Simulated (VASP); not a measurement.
Write the native input for VASP 6.6.1 that does the following.

```
Task                   : single point
Functional             : PBE
Potentials or basis    : VASP PAW PBE potentials, release 64 (Zn, Sn_d, N)
Cutoff                 : 600 eV
k mesh                 : 6 × 6 × 6
Occupations            : gaussian, width 0.2 eV
Spin                   : no spin polarisation
Dipole correction      : no
Further INCAR settings : ALGO = Normal; EDIFF = 1e-06; NBANDS = 30
```

The structure of Zn2SnN lies in POSCAR:

```
Zn2SnN
1.0
   -2.6555219530      2.6555219530      2.3626496768
    2.6555219530     -2.6555219530      2.3626496768
    2.6555219530      2.6555219530     -2.3626496768
Zn Sn N
2 1 1
Direct
    0.7500000000      0.2500000000      0.5000000000
    0.2500000000      0.7500000000      0.5000000000
    0.5000000000      0.5000000000      0.0000000000
    0.0000000000      0.0000000000      0.0000000000
```

The cell was generated, and may not be a known phase.

The input as run:

INCAR

```
SYSTEM = Zn2SnN
  PREC = Accurate
  ENCUT = 600
  EDIFF = 1E-6
  ISMEAR = 0
  SIGMA = 0.2
  LREAL = .False.
  LASPH = .True.
  NELM = 120
  ALGO = Normal
  ISIF = 2
  LWAVE = .False.
  LCHARG = .True.
  GGA = PE
  LELF = .True.
  LVHAR = .True.
  NBANDS = 30
  GGA_COMPAT = .False.
```

KPOINTS

```
regular mesh
0
Gamma
  6 6 6
  0 0 0
```

Potentials or basis: VASP PAW PBE potentials, release 64 (Zn, Sn_d, N).

Run with:

```sh
$ cat potpaw_PBE.64/Zn/POTCAR potpaw_PBE.64/Sn_d/POTCAR potpaw_PBE.64/N/POTCAR > POTCAR
$ mpirun -np 1 vasp_std > vasp.out
```

It gave:

| Property | Result |
| --- | --- |
| Pressure | 0.2 GPa |
| Band gap on the k mesh | zero (an odd number of electrons rules out a gap without spin polarisation) |

Caveat: spin-orbit coupling is left out, which moves the levels of the heavy elements.

Run time: 50 s on 1 thread of Intel(R) Xeon(R) Processor (Emerald Rapids) (shared host), peak memory 0.25 GiB.
